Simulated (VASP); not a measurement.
Set up this calculation in VASP 6.6.1, as the native input.

```
Task                   : single point
Functional             : PBE
Dispersion             : D3(BJ)
Potentials or basis    : VASP PAW PBE potentials, release 64 (Ta_pv, Se, Te)
Cutoff                 : 400 eV
k mesh                 : 15 × 15 × 1
Occupations            : gaussian, width 0.1 eV
Spin                   : no spin polarisation
Dipole correction      : yes
Further INCAR settings : ALGO = Normal; EDIFF = 1e-06; NBANDS = 18; NELMDL = -8
```

The structure of TaTeSe lies in POSCAR:

```
TaTeSe
1.0
    3.4550000000      0.0000000000      0.0000000000
   -1.7275000000      2.9921177701      0.0000000000
    0.0000000000      0.0000000000     32.0000000000
Ta Se Te
1 1 1
Direct
    0.0000000000      0.0000000000      0.5033278924
    0.3333333333      0.6666666667      0.5550123340
    0.6666666667      0.3333333333      0.4418248340
```

These files were run (other wordings do the same):

INCAR

```
SYSTEM = TaTeSe
ALGO     = Normal         ! electronic algorithm
DIPOL    = 0.5 0.5 0.500
EDIFF    = 1E-6           ! SCF threshold, eV
ENCUT    = 400            ! plane-wave cutoff, eV
GGA      = PE             ! functional
GGA_COMPAT= .False.      
IDIPOL   = 3            
ISIF     = 2              ! what is computed and relaxed
ISMEAR   = 0              ! smearing method
IVDW     = 12             ! dispersion correction
LASPH    = .True.         ! aspherical terms in the spheres
LCHARG   = .False.        ! write CHGCAR
LDIPOL   = .True.       
LREAL    = .False.        ! projectors in reciprocal space
LWAVE    = .False.        ! write WAVECAR
NBANDS   = 18             ! bands
NELM     = 120            ! most SCF steps
NELMDL   = -8           
PREC     = Accurate       ! precision mode
SIGMA    = 0.1            ! smearing width, eV
```

KPOINTS

```
k-points
0
Gamma
  15 15 1
  0 0 0
```

Potentials or basis: VASP PAW PBE potentials, release 64 (Ta_pv, Se, Te).

Command:

```bash
$ cat potpaw_PBE.64/Ta_pv/POTCAR potpaw_PBE.64/Se/POTCAR potpaw_PBE.64/Te/POTCAR > POTCAR
$ mpirun -np 1 vasp_std > vasp.out
```

It gave:

| Item | Value |
| --- | --- |
| Largest force | 0.238 eV/Å |
| Band gap on the k mesh | zero (an odd number of electrons rules out a gap without spin polarisation) |
| Dispersion energy per atom | -0.355 eV |

Caveat: spin-orbit coupling is left out, which moves the levels of the heavy elements; an odd number of electrons without spin polarisation forces a metal; a magnetic or distorted state may lie lower.

It took 3.4 min on 1 thread of Intel Xeon 8481C, with other jobs on the host, peak memory 0.43 GiB.
